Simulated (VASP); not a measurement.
# TiTe (Pm-3m) in VASP: notebook

Runs on TiTe. Level: PBE. Tasks: relaxation of cell and atoms, single point.

Everything below comes from runs of VASP 6.6.1. Logs are shortened: lines on timing, memory, paths and dates and some standing lists are left out, and cuts for length are marked.

### Step 1. The cell of the first run

It takes space group Pm-3m (No. 221, cubic). Conventional cell: a = 3.423 Å, b = 3.423 Å, c = 3.423 Å, α = 90.00°, β = 90.00°, γ = 90.00°. Within 3.9 Å of Ti (site symmetry m-3m) lie 8 Te at 2.96 Å and 6 Ti at 3.42 Å. Within 3.9 Å of Te (site symmetry m-3m) lie 8 Ti at 2.96 Å and 6 Te at 3.42 Å.

The cell was generated, and may not be a known phase.

### Step 2. Relaxation of cell and atoms, PBE

File INCAR:

```
SYSTEM = TiTe
PREC = Accurate
ENCUT = 500
EDIFF = 1E-7
ISMEAR = 0
SIGMA = 0.1
LREAL = .False.
LASPH = .True.
NELM = 120
ALGO = Normal
ISIF = 3
LWAVE = .False.
LCHARG = .False.
GGA = PE
IBRION = 2
NSW = 90
EDIFFG = -0.04
GGA_COMPAT = .False.
NELMIN = 4
```

File KPOINTS:

```
Automatic mesh
0
Gamma
  6 6 6
  0 0 0
```

File POSCAR:

```
TiTe
1.0
    3.4230876920      0.0000000000      0.0000000000
    0.0000000000      3.4230876920      0.0000000000
    0.0000000000      0.0000000000      3.4230876920
Ti Te
1 1
Direct
    0.0000000000      0.0000000000      0.0000000000
    0.5000000000      0.5000000000      0.5000000000
```

Potentials or basis: VASP PAW PBE potentials, release 64 (Ti_sv, Te).

Run with:

```sh
cat potpaw_PBE.64/Ti_sv/POTCAR potpaw_PBE.64/Te/POTCAR > POTCAR
mpirun -np 1 vasp_std > vasp.out
```

OUTCAR:

```text
SYSTEM = TiTe
   PREC = Accurate
   ENCUT = 500
   EDIFF = 1E-7
   ISMEAR = 0
   LREAL = .False.
   LASPH = .True.
   NELM = 120
   ISIF = 3
   GGA = PE
   IBRION = 2
   NSW = 90
   EDIFFG = -0.04
   NELMIN = 4

 ion  position               nearest neighbor table
   1  0.000  0.000  0.000-   2 2.96   2 2.96   2 2.96   2 2.96   2 2.96   2 2.96   2 2.96   2 2.96

   2  0.500  0.500  0.500-   1 2.96   1 2.96   1 2.96   1 2.96   1 2.96   1 2.96   1 2.96   1 2.96

  LATTYP: Found a simple cubic cell.
 ALAT       =     3.4230876920

  Lattice vectors:

 A1 = (   3.4230876920,   0.0000000000,   0.0000000000)
 A2 = (   0.0000000000,   3.4230876920,   0.0000000000)
 A3 = (   0.0000000000,   0.0000000000,   3.4230876920)

Analysis of symmetry for initial positions (statically):
=====================================================================
 Subroutine PRICEL returns:
 Original cell was already a primitive cell.

 Routine SETGRP: Setting up the symmetry group for a
 simple cubic supercell.

 Subroutine GETGRP returns: Found 48 space group operations
 (whereof 48 operations were pure point group operations)
 out of a pool of 48 trial point group operations.

The static configuration has the point symmetry O_h .

Analysis of symmetry for dynamics (positions and initial velocities):
=====================================================================
 Subroutine PRICEL returns:
 Original cell was already a primitive cell.

 Routine SETGRP: Setting up the symmetry group for a
 simple cubic supercell.

 Subroutine GETGRP returns: Found 48 space group operations
 (whereof 48 operations were pure point group operations)
 out of a pool of 48 trial point group operations.

The dynamic configuration has the point symmetry O_h .

 Subroutine INISYM returns: Found 48 space group operations
 (whereof 48 operations are pure point group operations),
 and found     1 'primitive' translations

----------------------------------------------------------------------------------------

                                     Primitive cell

  volume of cell :      40.1101

  direct lattice vectors                    reciprocal lattice vectors
     3.423087692  0.000000000  0.000000000     0.292133912  0.000000000  0.000000000
     0.000000000  3.423087692  0.000000000     0.000000000  0.292133912  0.000000000
     0.000000000  0.000000000  3.423087692     0.000000000  0.000000000  0.292133912

  length of vectors
     3.423087692  3.423087692  3.423087692     0.292133912  0.292133912  0.292133912

  position of ions in fractional coordinates (direct lattice)
     0.000000000  0.000000000  0.000000000
     0.500000000  0.500000000  0.500000000

  ion indices of the primitive-cell ions
   primitive index   ion index
                 1           1
                 2           2

----------------------------------------------------------------------------------------

 KPOINTS: Automatic mesh

Automatic generation of k-mesh.
 Grid dimensions read from file:
 generate k-points for:    6    6    6

 Generating k-lattice:

  Cartesian coordinates                     Fractional coordinates (reciprocal lattice)
     0.048688985  0.000000000  0.000000000     0.166666667  0.000000000  0.000000000
     0.000000000  0.048688985  0.000000000     0.000000000  0.166666667  0.000000000
     0.000000000  0.000000000  0.048688985     0.000000000  0.000000000  0.166666667

  Length of vectors
     0.048688985  0.048688985  0.048688985

  Shift w.r.t. Gamma in fractional coordinates (k-lattice)
     0.000000000  0.000000000  0.000000000

 Subroutine IBZKPT returns following result:
 ===========================================

 Found     20 irreducible k-points:

 Following reciprocal coordinates:
            Coordinates               Weight
  0.000000  0.000000  0.000000      1.000000
  0.166667  0.000000  0.000000      6.000000
  0.333333  0.000000  0.000000      6.000000
  0.500000  0.000000  0.000000      3.000000
  0.166667  0.166667  0.000000     12.000000
  0.333333  0.166667  0.000000     24.000000
[... 12 lines left out ...]
  0.500000  0.500000  0.333333      6.000000
  0.500000  0.500000  0.500000      1.000000
   k-points           NKPTS =     20   k-points in BZ     NKDIM =     20   number of bands    NBANDS=     13
   number of dos      NEDOS =    301   number of ions     NIONS =      2
   total plane-waves  NPLWV =  21952
   dimension x,y,z NGX =    28 NGY =   28 NGZ =   28
   dimension x,y,z NGXF=    56 NGYF=   56 NGZF=   56
   ions per type =               1   1
   NGX,Y,Z   is equivalent  to a cutoff of  13.60, 13.60, 13.60 a.u.
   NGXF,Y,Z  is equivalent  to a cutoff of  27.20, 27.20, 27.20 a.u.
 SYSTEM =  TiTe
   PREC   = accura    normal or accurate (medium, high low for compatibility)
   ISTART =      0    job   : 0-new  1-cont  2-samecut
   ICHARG =      2    charge: 1-file 2-atom 10-const
   ISPIN  =      1    spin polarized calculation?
   LNONCOLLINEAR =      F non collinear calculations
   LSORBIT =      F    spin-orbit coupling
   LASPH  =      T    aspherical Exc in radial PAW
   ENCUT  =  500.0 eV  36.75 Ry    6.06 a.u.   6.24  6.24  6.24*2*pi/ulx,y,z
   NELM   =    120;   NELMIN=  4; NELMDL= -5     # of ELM steps
   EDIFF  = 0.1E-06   stopping-criterion for ELM
   LREAL  =      F    real-space projection
   EDIFFG = -.4E-01   stopping-criterion for IOM
   NSW    =     90    number of steps for IOM
   IBRION =      2    ionic relax: 0-MD 1-quasi-New 2-CG
   NFREE  =      1    steps in history (QN), initial steepest desc. (CG)
   ISIF   =      3    stress and relaxation
   ISYM   =      2    0-nonsym 1-usesym 2-fastsym
   POTIM  = 0.5000    time-step for ionic-motion
   TEBEG  =    0.0;   TEEND  =   0.0 temperature during run
   PSTRESS=    0.0 pullay stress
   NELECT =      18.0000    total number of electrons
   NUPDOWN=      -1.0000    fix difference up-down
   EMIN   =  10.00;   EMAX   =-10.00  energy-range for DOS
   EFERMI =   0.00;   METHOD = LEGACY
   ISMEAR =     0;   SIGMA  =   0.10  broadening in eV -4-tet -1-fermi 0-gaus
   EFERMI_NEDOS =   21; number of points for ismear=-14 and -15
   IALGO  =     38    algorithm
   IMIX   =      4    mixing-type and parameters
     AMIX     =   0.40;   BMIX     =  1.00
     AMIX_MAG =   1.60;   BMIX_MAG =  1.00
  volume/ion in A,a.u.               =      20.06       135.34
  Fermi-wavevector in a.u.,A,eV,Ry     =   1.253375  2.368535 21.374052  1.570949
  Thomas-Fermi vector in A             =   2.387231
   LORBIT       =      0    0 simple, 1 ext, 2 COOP (PROOUT), +10 PAW based schemes
   GGA     = PE    functional components
   LHFCALC =     F    Hartree Fock is set to
   AEXX    =    0.0000 exact exchange contribution
   IVDW    =     0    specifies the selected vdW correction
   LEPSILON=     F    determine dielectric tensor
   LRPA    =     F    only Hartree local field effects (RPA)
 conjugate gradient relaxation of ions
 non-spin polarized calculation
 Gauss-broadening in eV      SIGMA  =   0.10
  energy-cutoff  :      500.00
  volume of cell :       40.11
 maximum number of plane-waves:      1064
 NGX is ok and might be reduce to    28
   NGX = 13   NGY = 13   NGZ = 13

--------------------------------------- Ionic step        1  -------------------------------------------

 number of electron      18.0000002 magnetization

 Free energy of the ion-electron system (eV)
  ---------------------------------------------------
  ext. energy  EPLUGINS =         0.00000000
  ---------------------------------------------------
  free energy    TOTEN  =       -11.83371270 eV

  energy without entropy =      -11.82939946  energy(sigma->0) =      -11.83155608

------------------------ aborting loop because EDIFF is reached ----------------------------------------

  FORCE on cell =-STRESS in cart. coord.  units (eV):
  Direction    XX          YY          ZZ          XY          YZ          ZX
  --------------------------------------------------------------------------------------
  -------------------------------------------------------------------------------------
  Total        0.1138732      0.1138732      0.1138732      0.0000000      0.0000000     -0.0000000
  in kB        4.5486034      4.5486034      4.5486034      0.0000000      0.0000000     -0.0000000
  external PRESSURE =       4.5486034 kB  Pullay stress =       0.0000000 kB

 VOLUME and BASIS-vectors are now :
 -----------------------------------------------------------------------------
  energy-cutoff  :      500.00
  volume of cell :       40.11
      direct lattice vectors                 reciprocal lattice vectors
     3.423087692  0.000000000  0.000000000     0.292133912  0.000000000  0.000000000
     0.000000000  3.423087692  0.000000000     0.000000000  0.292133912  0.000000000
     0.000000000  0.000000000  3.423087692     0.000000000  0.000000000  0.292133912

 POSITION                                       TOTAL-FORCE (eV/Angst)
 -----------------------------------------------------------------------------------
      0.00000      0.00000      0.00000         0.000000      0.000000      0.000000
      1.71154      1.71154      1.71154         0.000000      0.000000      0.000000
 -----------------------------------------------------------------------------------
    total drift:                               -0.000000      0.000000     -0.000000

  FREE ENERGIE OF THE ION-ELECTRON SYSTEM (eV)
  ---------------------------------------------------
  free  energy   TOTEN  =       -11.8337126977 eV
[... 17 lines left out ...]
 VOLUME and BASIS-vectors are now :
 -----------------------------------------------------------------------------
  energy-cutoff  :      500.00
  volume of cell :       40.44
      direct lattice vectors                 reciprocal lattice vectors
     3.432490137 -0.000000000 -0.000000000     0.291333685 -0.000000000 -0.000000000
     0.000000000  3.432490137 -0.000000000     0.000000000  0.291333685 -0.000000000
     0.000000000  0.000000000  3.432490137     0.000000000  0.000000000  0.291333685

 POSITION                                       TOTAL-FORCE (eV/Angst)
 -----------------------------------------------------------------------------------
      0.00000      0.00000      0.00000        -0.000000      0.000000      0.000000
      1.71625      1.71625      1.71625         0.000000      0.000000      0.000000
 -----------------------------------------------------------------------------------
    total drift:                               -0.000000      0.000000     -0.000000

  FREE ENERGIE OF THE ION-ELECTRON SYSTEM (eV)
  ---------------------------------------------------
  free  energy   TOTEN  =       -11.8338209885 eV

  energy  without entropy=      -11.8294817552  energy(sigma->0) =      -11.83165137

--------------------------------------- Ionic step        3  -------------------------------------------

 number of electron      17.9999999 magnetization

 Free energy of the ion-electron system (eV)
  ---------------------------------------------------
  ext. energy  EPLUGINS =         0.00000000
  ---------------------------------------------------
  free energy    TOTEN  =       -11.83397449 eV

  energy without entropy =      -11.82964729  energy(sigma->0) =      -11.83181089

 E-fermi :  10.3590     XC(G=0): -11.2354

 val. band max:       10.3045291404   @ k =   0.5000   0.5000   0.3333
 cond. band min:      10.5257330386   @ k =   0.3333   0.3333   0.3333
 fundamental gap:      0.2212038983
 Fermi energy:        10.3589859014

 k-point     1 :       0.0000    0.0000    0.0000
  band No.  band energies     occupation
      1     -47.0210      2.00000
      2     -23.2637      2.00000
      3     -23.2637      2.00000
      4     -23.2637      2.00000
      5      -3.7211      2.00000
      6       8.8278      2.00000
      7       8.8278      2.00000
      8       9.3000      2.00000
      9       9.3000      2.00000
     10       9.3000      2.00000
     11      11.4087      0.00000
     12      11.4087      0.00000
     13      11.4087      0.00000

 k-point     2 :       0.1667    0.0000    0.0000
  band No.  band energies     occupation
      1     -47.0196      2.00000
      2     -23.2839      2.00000
      3     -23.2617      2.00000
      4     -23.2617      2.00000
      5      -3.4290      2.00000
      6       6.6282      2.00000
      7       8.9692      2.00000
      8       9.0149      2.00000
      9       9.0149      2.00000
     10      10.2197      1.95107
     11      11.4289      0.00000
     12      11.9670      0.00000
     13      11.9670      0.00000
[... 299 lines left out ...]
 VOLUME and BASIS-vectors are now :
 -----------------------------------------------------------------------------
  energy-cutoff  :      500.00
  volume of cell :       40.30
      direct lattice vectors                 reciprocal lattice vectors
     3.428385699 -0.000000000 -0.000000000     0.291682467 -0.000000000 -0.000000000
     0.000000000  3.428385699 -0.000000000     0.000000000  0.291682467 -0.000000000
     0.000000000  0.000000000  3.428385699     0.000000000  0.000000000  0.291682467

 POSITION                                       TOTAL-FORCE (eV/Angst)
 -----------------------------------------------------------------------------------
      0.00000      0.00000      0.00000        -0.000000      0.000000      0.000000
      1.71419      1.71419      1.71419         0.000000      0.000000      0.000000
 -----------------------------------------------------------------------------------
    total drift:                               -0.000000      0.000000     -0.000000

  FREE ENERGIE OF THE ION-ELECTRON SYSTEM (eV)
  ---------------------------------------------------
  free  energy   TOTEN  =       -11.8339744871 eV

  energy  without entropy=      -11.8296472891  energy(sigma->0) =      -11.83181089

 reached required accuracy - stopping structural energy minimisation
```

It took 63 s on 1 thread of Intel Xeon (Emerald Rapids), shared host; peak memory 0.16 GiB.

Results:

```yaml
Free_energy: -11.8340 eV
Relaxed_volume: 20.15 Å³/atom
Relaxed_cell: a = 3.428 Å, b = 3.428 Å, c = 3.428 Å, α = 90.00°, β = 90.00°, γ = 90.00°
Space_group_after_relaxing_to_0.1_Å: Pm-3m (No. 221)
Energy_gained_by_relaxing: 0.1 meV/atom
Ionic_steps: 3
Pressure_after_relaxing: 0.0 GPa
Band_gap_on_the_k_mesh: zero (bands 9 and 10 overlap by 2.56 eV)
```

Step by step:
| step | energy change (eV) | largest force (eV/Å) | pressure (GPa) | volume (Å³) |
| --- | --- | --- | --- | --- |
| 1 | 0.0000 | 0.0000 | 0.45 | 40.11 |
| 2 | -0.0001 | 0.0000 | -0.34 | 40.44 |
| 3 | -0.0003 | 0.0000 | 0.00 | 40.30 |

Final structure:
```
Ti Te
1.0
     3.42839    0.00000    0.00000
     0.00000    3.42839    0.00000
     0.00000    0.00000    3.42839
Ti Te
1 1
Direct
  0.00000 0.00000 0.00000
  0.50000 0.50000 0.50000
```

Levels at points of the mesh, in eV from the Fermi level:
| k point | band 5 | band 6 | band 7 | band 8 | band 9 | band 10 | band 11 | band 12 | band 13 |
| --- | --- | --- | --- | --- | --- | --- | --- | --- | --- |
| (0.00, 0.00, 0.00) | -14.08 | -1.53 | -1.53 | -1.06 | -1.06 | -1.06 | 1.05 | 1.05 | 1.05 |
| (0.50, 0.00, 0.00) | -12.53 | -7.42 | -1.92 | -1.92 | -0.88 | 1.13 | 1.71 | 3.73 | 3.73 |
| (0.50, 0.50, 0.00) | -11.55 | -5.56 | -5.56 | -1.88 | 0.19 | 0.19 | 1.06 | 1.18 | 1.79 |
| (0.50, 0.50, 0.50) | -9.97 | -5.51 | -5.51 | -5.51 | 1.50 | 1.50 | 1.50 | 1.84 | 1.84 |

Caveat: spin-orbit coupling is left out, which moves the levels of the heavy elements.

### Step 3. Single point, PBE

This run uses another cell than the first one, of 20.15 Å³/atom.

File INCAR:

```
PREC = Accurate
ENCUT = 500
EDIFF = 1E-6
ISMEAR = 0
SIGMA = 0.1
LREAL = False
LASPH = True
NELM = 120
ALGO = Normal
ISIF = 2
LWAVE = False
LCHARG = True
GGA = PE
LELF = True
LVHAR = True
NBANDS = 16
GGA_COMPAT = False
```

File KPOINTS:

```
regular mesh
0
Gamma
  6 6 6
```

File POSCAR:

```
TiTe
1.0
    3.4282981655      0.0000000000      0.0000000000
    0.0000000000      3.4282981655      0.0000000000
    0.0000000000      0.0000000000      3.4282981655
Ti Te
1 1
Direct
    0.0000000000      0.0000000000      0.0000000000
    0.5000000000      0.5000000000      0.5000000000
```

Potentials or basis: VASP PAW PBE potentials, release 64 (Ti_sv, Te).

Run with:

```sh
cat potpaw_PBE.64/Ti_sv/POTCAR potpaw_PBE.64/Te/POTCAR > POTCAR
mpirun -np 1 vasp_std > vasp.out
```

Run time: 29 s. Hardware: 1 thread of Intel Xeon 8481C, shared host; peak memory 0.16 GiB.

It converged, with:

| Item | Value |
| --- | --- |
| Free energy | -11.8340 eV |
| Pressure | 0.0 GPa |
| Band gap on the k mesh | zero (bands 9 and 10 overlap by 2.56 eV) |

Levels at points of the mesh, in eV from the Fermi level:
```
           k point  band 5  band 6  band 7  band 8  band 9  band 10  band 11  band 12  band 13  band 14
(0.00, 0.00, 0.00)  -14.08   -1.53   -1.53   -1.06   -1.06    -1.06     1.05     1.05     1.05     3.36
(0.50, 0.00, 0.00)  -12.53   -7.42   -1.92   -1.92   -0.88     1.13     1.71     3.73     3.73     5.12
(0.50, 0.50, 0.00)  -11.55   -5.56   -5.56   -1.88    0.19     0.19     1.06     1.18     1.79     2.98
(0.50, 0.50, 0.50)   -9.97   -5.51   -5.51   -5.51    1.50     1.50     1.50     1.84     1.84     3.33
```

Caveat: spin-orbit coupling is left out, which moves the levels of the heavy elements.

### Step 4. Single point, PBE

This run uses another cell than the first one, of 20.13 Å³/atom.

File INCAR:

```
ALGO     = Normal         # electronic algorithm
EDIFF    = 1E-6           # SCF threshold, eV
ENCUT    = 500            # plane-wave cutoff, eV
GGA      = PE             # functional
GGA_COMPAT= F            
ISIF     = 2              # what is computed and relaxed
ISMEAR   = 0              # smearing method
LASPH    = T              # aspherical terms in the spheres
LCHARG   = F              # write CHGCAR
LREAL    = F              # projectors in reciprocal space
LWAVE    = F              # write WAVECAR
NBANDS   = 16             # bands
NELM     = 120            # most SCF steps
PREC     = Accurate       # precision mode
SIGMA    = 0.1            # smearing width, eV
```

File KPOINTS:

```
k-points
0
Gamma
  16 16 16
```

File POSCAR:

```
TiTe
1.0
    3.4270795066      0.0000000000      0.0000000000
    0.0000000000      3.4270795066      0.0000000000
    0.0000000000      0.0000000000      3.4270795066
Ti Te
1 1
Direct
    0.0000000000      0.0000000000      0.0000000000
    0.5000000000      0.5000000000      0.5000000000
```

Run with:

```sh
cat potpaw_PBE.64/Ti_sv/POTCAR potpaw_PBE.64/Te/POTCAR > POTCAR
mpirun -np 1 vasp_std > vasp.out
```

It took 70 s on 1 thread of Intel Xeon 8481C, shared host; peak memory 0.24 GiB.

It converged, with:

| Quantity | Value |
| --- | --- |
| Free energy | -11.8386 eV |
| Pressure | 0.0 GPa |
| Band gap on the k mesh | zero (bands 9 and 10 overlap by 2.56 eV) |

Levels at points of the mesh, in eV from the Fermi level:
| k point | band 5 | band 6 | band 7 | band 8 | band 9 | band 10 | band 11 | band 12 | band 13 | band 14 |
| --- | --- | --- | --- | --- | --- | --- | --- | --- | --- | --- |
| (0.00, 0.00, 0.00) | -14.07 | -1.52 | -1.52 | -1.04 | -1.04 | -1.04 | 1.07 | 1.07 | 1.07 | 3.38 |
| (0.50, 0.00, 0.00) | -12.52 | -7.41 | -1.91 | -1.91 | -0.87 | 1.15 | 1.73 | 3.75 | 3.75 | 5.14 |
| (0.50, 0.50, 0.00) | -11.54 | -5.55 | -5.55 | -1.87 | 0.20 | 0.20 | 1.08 | 1.20 | 1.80 | 3.00 |
| (0.50, 0.50, 0.50) | -9.95 | -5.50 | -5.50 | -5.50 | 1.52 | 1.52 | 1.52 | 1.85 | 1.85 | 3.35 |

Caveat: spin-orbit coupling is left out, which moves the levels of the heavy elements.

### Step 5. Overview

| task | cell | k mesh | gap on the mesh (eV) | pressure (GPa) |
| --- | --- | --- | --- | --- |
| relaxation of cell and atoms | relaxed from a = 3.423 Å, 2 atoms | 6 × 6 × 6 | none | 0.0 |
| single point | a = 3.428 Å, 2 atoms | 6 × 6 × 6 | none | 0.0 |
| single point | a = 3.427 Å, 2 atoms | 16 × 16 × 16 | none | 0.0 |

Alike in all rows: level PBE; potentials or basis VASP PAW PBE potentials, release 64 (Ti_sv, Te); no spin polarisation; cutoff (eV) 500; smearing gaussian 0.1 eV.

Caveats: spin-orbit coupling is left out, which moves the levels of the heavy elements.

Absolute energies hang on the potentials; compare differences alone.

The gap in the log of VASP goes by the Fermi energy; the results here count the filled bands.